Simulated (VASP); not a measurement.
# Mo in VASP: single point with PBE

Aim: the single point of Mo with PBE.

Program: VASP 6.6.1. These are calculated values, not measurements. Logs are shortened: lines on timing, memory, paths and dates and some standing lists are left out, and cuts for length are marked.

### Step 1. The cell of the first run

The cell holds a slab with vacuum, 3 atoms: a = 3.217 Å, b = 3.217 Å, c = 31.326 Å, α = 90.00°, β = 90.00°, γ = 90.00°.

### Step 2. Single point, PBE

INCAR

```
PREC     = Accurate       # precision mode
ENCUT    = 400            # plane-wave cutoff, eV
EDIFF    = 1E-6           # SCF threshold, eV
ISMEAR   = 1              # smearing method
SIGMA    = 0.1            # smearing width, eV
LREAL    = False          # projectors in reciprocal space
LASPH    = True           # aspherical terms in the spheres
NELM     = 120            # most SCF steps
ALGO     = Normal         # electronic algorithm
ISIF     = 2              # what is computed and relaxed
LWAVE    = False          # write WAVECAR
LCHARG   = True           # write CHGCAR
LDIPOL   = True         
IDIPOL   = 3            
DIPOL    = 0.5 0.5 0.620
GGA      = PE             # functional
LELF     = True           # ELF
LVHAR    = True         
LVACPOTAV= True         
NBANDS   = 28             # bands
GGA_COMPAT= False        
NELMDL   = -8
```

KPOINTS

```
Automatic mesh
0
Gamma
  10 10 1
```

POSCAR

```
Mo
1.0
    3.2165956306      0.0000000000      0.0000000000
    0.0000000000      3.2165956306      0.0000000000
    0.0000000000      0.0000000000     31.3256474002
Mo
3
Direct
    0.0000000000      0.0000000000      0.5722565090
    0.5000000000      0.5000000000      0.6223452514
    0.0000000000      0.0000000000      0.6648617126
```

Potentials or basis: VASP PAW PBE potentials, release 64 (Mo_sv).

Launch:

```sh
$ cat potpaw_PBE.64/Mo_sv/POTCAR > POTCAR
$ mpirun -np 1 vasp_std > vasp.out
```

OUTCAR:

```text
PREC = Accurate
   ENCUT = 400
   EDIFF = 1E-6
   ISMEAR = 1
   LREAL = False
   LASPH = True
   NELM = 120
   ISIF = 2
   GGA = PE
   NELMDL = -8

 ion  position               nearest neighbor table
   1  0.000  0.000  0.572-   2 2.76   2 2.76   2 2.76   2 2.76   3 2.90
   2  0.500  0.500  0.622-   3 2.64   3 2.64   3 2.64   3 2.64   1 2.76   1 2.76   1 2.76   1 2.76

   3  0.000  0.000  0.665-   2 2.64   2 2.64   2 2.64   2 2.64   1 2.90

  LATTYP: Found a simple tetragonal cell.
 ALAT       =     3.2165956306
 C/A-ratio  =     9.7387583015

  Lattice vectors:

 A1 = (   3.2165956306,   0.0000000000,   0.0000000000)
 A2 = (   0.0000000000,   3.2165956306,   0.0000000000)
 A3 = (   0.0000000000,   0.0000000000,  31.3256474002)

Analysis of symmetry for initial positions (statically):
=====================================================================
 Subroutine PRICEL returns:
 Original cell was already a primitive cell.

 Routine SETGRP: Setting up the symmetry group for a
 simple tetragonal supercell.

 Subroutine GETGRP returns: Found  8 space group operations
 (whereof  8 operations were pure point group operations)
 out of a pool of 16 trial point group operations.

The static configuration has the point symmetry C_4v.

Analysis of symmetry for dynamics (positions and initial velocities):
=====================================================================
 Subroutine PRICEL returns:
 Original cell was already a primitive cell.

 Routine SETGRP: Setting up the symmetry group for a
 simple tetragonal supercell.

 Subroutine GETGRP returns: Found  8 space group operations
 (whereof  8 operations were pure point group operations)
 out of a pool of 16 trial point group operations.

The dynamic configuration has the point symmetry C_4v.

 Subroutine INISYM returns: Found  8 space group operations
 (whereof  8 operations are pure point group operations),
 and found     1 'primitive' translations

----------------------------------------------------------------------------------------

                                     Primitive cell

  volume of cell :     324.1104

  direct lattice vectors                    reciprocal lattice vectors
     3.216595631  0.000000000  0.000000000     0.310887695  0.000000000  0.000000000
     0.000000000  3.216595631  0.000000000     0.000000000  0.310887695  0.000000000
     0.000000000  0.000000000 31.325647400     0.000000000  0.000000000  0.031922724

  length of vectors
     3.216595631  3.216595631 31.325647400     0.310887695  0.310887695  0.031922724

  position of ions in fractional coordinates (direct lattice)
     0.000000000  0.000000000  0.572256509
     0.500000000  0.500000000  0.622345251
     0.000000000  0.000000000  0.664861713

  ion indices of the primitive-cell ions
   primitive index   ion index
                 1           1
                 2           2
                 3           3

----------------------------------------------------------------------------------------

 KPOINTS: Automatic mesh

Automatic generation of k-mesh.
 Grid dimensions read from file:
 generate k-points for:   10   10    1

 Generating k-lattice:

  Cartesian coordinates                     Fractional coordinates (reciprocal lattice)
     0.031088769  0.000000000  0.000000000     0.100000000  0.000000000  0.000000000
     0.000000000  0.031088769  0.000000000     0.000000000  0.100000000  0.000000000
     0.000000000  0.000000000  0.031922724     0.000000000  0.000000000  1.000000000

  Length of vectors
     0.031088769  0.031088769  0.031922724

  Shift w.r.t. Gamma in fractional coordinates (k-lattice)
     0.000000000  0.000000000  0.000000000

 Subroutine IBZKPT returns following result:
 ===========================================

 Found     21 irreducible k-points:

 Following reciprocal coordinates:
            Coordinates               Weight
  0.000000  0.000000  0.000000      1.000000
  0.100000  0.000000  0.000000      4.000000
  0.200000  0.000000  0.000000      4.000000
  0.300000  0.000000  0.000000      4.000000
  0.400000  0.000000  0.000000      4.000000
  0.500000  0.000000  0.000000      2.000000
[... 13 lines left out ...]
  0.500000  0.400000  0.000000      4.000000
  0.500000  0.500000  0.000000      1.000000
   k-points           NKPTS =     21   k-points in BZ     NKDIM =     21   number of bands    NBANDS=     28
   number of dos      NEDOS =    301   number of ions     NIONS =      3
   total plane-waves  NPLWV = 120960
   dimension x,y,z NGX =    24 NGY =   24 NGZ =  210
   dimension x,y,z NGXF=    48 NGYF=   48 NGZF=  420
   ions per type =               3
   NGX,Y,Z   is equivalent  to a cutoff of  12.40, 12.40, 11.14 a.u.
   NGXF,Y,Z  is equivalent  to a cutoff of  24.81, 24.81, 22.29 a.u.
 SYSTEM =  unknown system
   PREC   = accura    normal or accurate (medium, high low for compatibility)
   ISTART =      0    job   : 0-new  1-cont  2-samecut
   ICHARG =      2    charge: 1-file 2-atom 10-const
   ISPIN  =      1    spin polarized calculation?
   LNONCOLLINEAR =      F non collinear calculations
   LSORBIT =      F    spin-orbit coupling
   LASPH  =      T    aspherical Exc in radial PAW
   ENCUT  =  400.0 eV  29.40 Ry    5.42 a.u.   5.25  5.25 51.08*2*pi/ulx,y,z
   NELM   =    120;   NELMIN=  2; NELMDL= -8     # of ELM steps
   EDIFF  = 0.1E-05   stopping-criterion for ELM
   LREAL  =      F    real-space projection
   EDIFFG = 0.1E-04   stopping-criterion for IOM
   NSW    =      0    number of steps for IOM
   IBRION =     -1    ionic relax: 0-MD 1-quasi-New 2-CG
   NFREE  =      0    steps in history (QN), initial steepest desc. (CG)
   ISIF   =      2    stress and relaxation
   ISYM   =      2    0-nonsym 1-usesym 2-fastsym
   POTIM  = 0.5000    time-step for ionic-motion
   TEBEG  =    0.0;   TEEND  =   0.0 temperature during run
   PSTRESS=    0.0 pullay stress
   NELECT =      42.0000    total number of electrons
   NUPDOWN=      -1.0000    fix difference up-down
   EMIN   =  10.00;   EMAX   =-10.00  energy-range for DOS
   EFERMI =   0.00;   METHOD = LEGACY
   ISMEAR =     1;   SIGMA  =   0.10  broadening in eV -4-tet -1-fermi 0-gaus
   EFERMI_NEDOS =   21; number of points for ismear=-14 and -15
   IALGO  =     38    algorithm
   IMIX   =      4    mixing-type and parameters
     AMIX     =   0.40;   BMIX     =  1.00
     AMIX_MAG =   1.60;   BMIX_MAG =  1.00
  volume/ion in A,a.u.               =     108.04       729.07
  Fermi-wavevector in a.u.,A,eV,Ry     =   0.828438  1.565522  9.337819  0.686310
  Thomas-Fermi vector in A             =   1.940814
   LORBIT       =      0    0 simple, 1 ext, 2 COOP (PROOUT), +10 PAW based schemes
   GGA     = PE    functional components
   LHFCALC =     F    Hartree Fock is set to
   AEXX    =    0.0000 exact exchange contribution
   IVDW    =     0    specifies the selected vdW correction
   LEPSILON=     F    determine dielectric tensor
   LRPA    =     F    only Hartree local field effects (RPA)
 non-spin polarized calculation
 Methfessel and Paxton  Order N= 1 SIGMA  =   0.10
  energy-cutoff  :      400.00
  volume of cell :      324.11
 maximum number of plane-waves:      5951
 NGX is ok and might be reduce to    24

 dipolmoment           0.000000      0.000000      0.000212 electrons x Angstroem

 number of electron      42.0000007 magnetization

 dipolmoment           0.000000      0.000000     -0.007174 electrons x Angstroem

 Free energy of the ion-electron system (eV)
  ---------------------------------------------------
  ext. energy  EPLUGINS =         0.00000000
  ---------------------------------------------------
  free energy    TOTEN  =       -28.27118612 eV

  energy without entropy =      -28.26361526  energy(sigma->0) =      -28.26866250

 E-fermi :  -1.4254     XC(G=0):  -2.7266

 val. band max:       -1.4267240937   @ k =   0.4000   0.1000   0.0000
 cond. band min:      -1.4245090879   @ k =   0.3000   0.3000   0.0000
 fundamental gap:      0.0022150058
 Fermi energy:        -1.4253902790

 k-point     1 :       0.0000    0.0000    0.0000
  band No.  band energies     occupation
      1     -62.5740      2.00000
      2     -62.3417      2.00000
      3     -62.1530      2.00000
      4     -36.8127      2.00000
      5     -36.8127      2.00000
      6     -36.7376      2.00000
[... 20 lines left out ...]
     27       0.7785      0.00000
     28       0.7785      0.00000

 k-point     2 :       0.1000    0.0000    0.0000
  band No.  band energies     occupation
      1     -62.5640      2.00000
      2     -62.3409      2.00000
      3     -62.1597      2.00000
      4     -36.8905      2.00000
      5     -36.7916      2.00000
      6     -36.7375      2.00000
[... 20 lines left out ...]
     27       0.5304     -0.00000
     28       1.1122      0.00000

 k-point     3 :       0.2000    0.0000    0.0000
  band No.  band energies     occupation
      1     -62.5357      2.00000
      2     -62.3394      2.00000
      3     -62.1788      2.00000
      4     -37.0031      2.00000
      5     -36.7877      2.00000
      6     -36.7308      2.00000
[... 20 lines left out ...]
     27       0.4272     -0.00000
     28       1.2557      0.00000

 k-point     4 :       0.3000    0.0000    0.0000
  band No.  band energies     occupation
      1     -62.4938      2.00000
      2     -62.3406      2.00000
      3     -62.2064      2.00000
      4     -37.0977      2.00000
      5     -36.8667      2.00000
      6     -36.6383      2.00000
[... 485 lines left out ...]
     27       0.7584      0.00000
     28       1.2088      0.00000

 k-point    20 :       0.5000    0.4000    0.0000
  band No.  band energies     occupation
      1     -62.4042      2.00000
      2     -62.3489      2.00000
      3     -62.2292      2.00000
      4     -37.1605      2.00000
      5     -37.1294      2.00000
      6     -36.6278      2.00000
[... 20 lines left out ...]
     27       1.1111      0.00000
     28       1.8937      0.00000

 k-point    21 :       0.5000    0.5000    0.0000
  band No.  band energies     occupation
      1     -62.4026      2.00000
      2     -62.3474      2.00000
      3     -62.2277      2.00000
      4     -37.1659      2.00000
      5     -37.1659      2.00000
      6     -36.6400      2.00000
[... 20 lines left out ...]
     27       1.6513      0.00000
     28       1.6513      0.00000

------------------------ aborting loop because EDIFF is reached ----------------------------------------

  FORCE on cell =-STRESS in cart. coord.  units (eV):
  Direction    XX          YY          ZZ          XY          YZ          ZX
  --------------------------------------------------------------------------------------
  -------------------------------------------------------------------------------------
  Total       -6.7418382     -6.7418382     -1.6229682      0.0000000      0.0000000      0.0000000
  in kB      -33.3269767    -33.3269767     -8.0228303      0.0000000      0.0000000      0.0000000
  external PRESSURE =     -24.8922612 kB  Pullay stress =       0.0000000 kB

 VOLUME and BASIS-vectors are now :
 -----------------------------------------------------------------------------
  energy-cutoff  :      400.00
  volume of cell :      324.11
      direct lattice vectors                 reciprocal lattice vectors
     3.216595631  0.000000000  0.000000000     0.310887695  0.000000000  0.000000000
     0.000000000  3.216595631  0.000000000     0.000000000  0.310887695  0.000000000
     0.000000000  0.000000000 31.325647400     0.000000000  0.000000000  0.031922724

 POSITION                                       TOTAL-FORCE (eV/Angst)
 -----------------------------------------------------------------------------------
      0.00000      0.00000     17.92631        -0.000000      0.000000      0.990156
      1.60830      1.60830     19.49537         0.000000     -0.000000     -1.168862
      0.00000      0.00000     20.82722         0.000000      0.000000      0.178706
 -----------------------------------------------------------------------------------
    total drift:                                0.000000      0.000000      0.000629

  FREE ENERGIE OF THE ION-ELECTRON SYSTEM (eV)
  ---------------------------------------------------
  free  energy   TOTEN  =       -28.2711861241 eV

  energy  without entropy=      -28.2636152567  energy(sigma->0) =      -28.26866250

 vacuum level on the upper side and lower side of the slab         2.376         2.502
```

Run time: 6 min. Hardware: 1 thread of Intel Xeon (Emerald Rapids), shared host; peak memory 0.37 GiB.

What came out:

* Free energy: -28.2712 eV
* Largest force: 1.169 eV/Å
* Band gap on the k mesh: zero (bands 21 and 22 overlap by 1.26 eV)

Forces on the atoms (eV/Å):
```
Mo   0.000  0.000  0.990
Mo   0.000  0.000 -1.169
Mo   0.000  0.000  0.179
```

Levels at points of the mesh, in eV from the Fermi level:
```
           k point  band 17  band 18  band 19  band 20  band 21  band 22  band 23  band 24  band 25  band 26
(0.00, 0.00, 0.00)    -1.97    -1.27    -0.84    -0.84    -0.21    -0.21    -0.15    -0.01     1.10     1.23
(0.50, 0.00, 0.00)    -2.36    -1.82    -1.46    -0.71    -0.06     0.75     1.14     1.17     1.72     2.09
(0.50, 0.50, 0.00)    -1.98    -1.91    -1.91     0.84     0.84     0.84     1.63     1.75     2.32     2.46
```
